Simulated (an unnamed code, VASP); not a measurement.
**B in VASP and in the unnamed code**

File INCAR:

```
ALGO     = Normal         # electronic algorithm
EDIFF    = 1E-7           # SCF threshold, eV
EDIFFG   = -0.01          # ionic threshold
ENCUT    = 500            # plane-wave cutoff, eV
GGA      = PE             # functional
GGA_COMPAT= F            
IBRION   = 2              # ionic algorithm
ISIF     = 3              # what is computed and relaxed
ISMEAR   = 0              # smearing method
LASPH    = T              # aspherical terms in the spheres
LCHARG   = F              # write CHGCAR
LREAL    = F              # projectors in reciprocal space
LWAVE    = F              # write WAVECAR
NELM     = 120            # most SCF steps
NELMIN   = 4            
NSW      = 100            # ionic steps
PREC     = Accurate       # precision mode
SIGMA    = 0.1            # smearing width, eV
```

File KPOINTS:

```
k-points
0
Gamma
  12 12 8
```

The input POSCAR:

```
B
1.0
    2.9752452519      0.0000000000      0.0000000000
   -1.4876226259      2.5766379706      0.0000000000
    0.0000000000      0.0000000000      5.3777878760
B
6
Direct
    0.3333333333      0.6666666667      0.0935628817
    0.6666666667      0.3333333333      0.5935628817
    0.3333333333      0.6666666667      0.4064371183
    0.6666666667      0.3333333333      0.9064371183
    0.0000000000      0.0000000000      0.5000000000
    0.0000000000      0.0000000000      0.0000000000
```

Input for the unnamed code:

```yaml
crystal:
  lattice:
    - [2.9752452519, 0.0, 0.0]
    - [-1.4876226259, 2.5766379706, 0.0]
    - [0.0, 0.0, 5.377787876]
  atoms:
    - { symbol: B, position: [0.3333333333, 0.6666666667, 0.0935628817] }
    - { symbol: B, position: [0.6666666667, 0.3333333333, 0.5935628817] }
    - { symbol: B, position: [0.3333333333, 0.6666666667, 0.4064371183] }
    - { symbol: B, position: [0.6666666667, 0.3333333333, 0.9064371183] }
    - { symbol: B, position: [0.0, 0.0, 0.5] }
    - { symbol: B, position: [0.0, 0.0, 0.0] }
basis:
  ecutwfc: 420
kpoints:
  mp_grid: { grid: [12, 12, 8] }
hamiltonian:
  xc: pbe
scf:
  occupations: { method: gaussian, width: 0.1 }
output:
  forces: true
  stress: true
  eigenvalues: true
  write_density: true
  write_potential: true
  elf: true
  volumetric_format: npy
relax:
  adjacent_minimum: "off"
  f_tol: 0.01
  max_steps: 80
  cell: { stress_tol: 0.05 }
```

Alike in both runs: task relaxation of cell and atoms; functional PBE; k mesh 12 × 12 × 8; occupations gaussian, width 0.1 eV; no spin polarisation.

|  | VASP | unnamed code |
| --- | --- | --- |
| version | VASP 6.6.1 | unnamed code |
| potentials or method | VASP PAW PBE potentials, release 64 (B), cutoff 500 eV | scalar-relativistic, plane waves, PAW |
| valence electrons in the cell | 18 | 18 |

The unnamed code gave:

```
gap on the k mesh at the Fermi level, each at its own relaxed structure (eV) : none
relaxed volume (Å³/atom)                                                     : 6.89
relaxed length of the cell vector where the two differ most (Å)              : 5.456
```

Task: Which values does VASP return?

Result: gap on the k mesh at the Fermi level, each at its own relaxed structure (eV): none; relaxed volume (Å³/atom): 6.89; relaxed length of the cell vector where the two differ most (Å): 5.453.

A gap of «none» marks a metal or a gap that the smearing closes.

How long it took:

- unnamed code: 29 s of wall time on 1 thread of an Arm Neoverse V2, started by `dft run input.yaml --threads 1 --pin off --max-ram 2560MiB --backend cpu --events-out ev --progress --plain --runs-dir out`.

Each run was timed once on a shared host, so it is rough. The unnamed code's time covers its whole relaxation, of 7 steps. The unnamed code was a development build. These times show the scale of the cost.
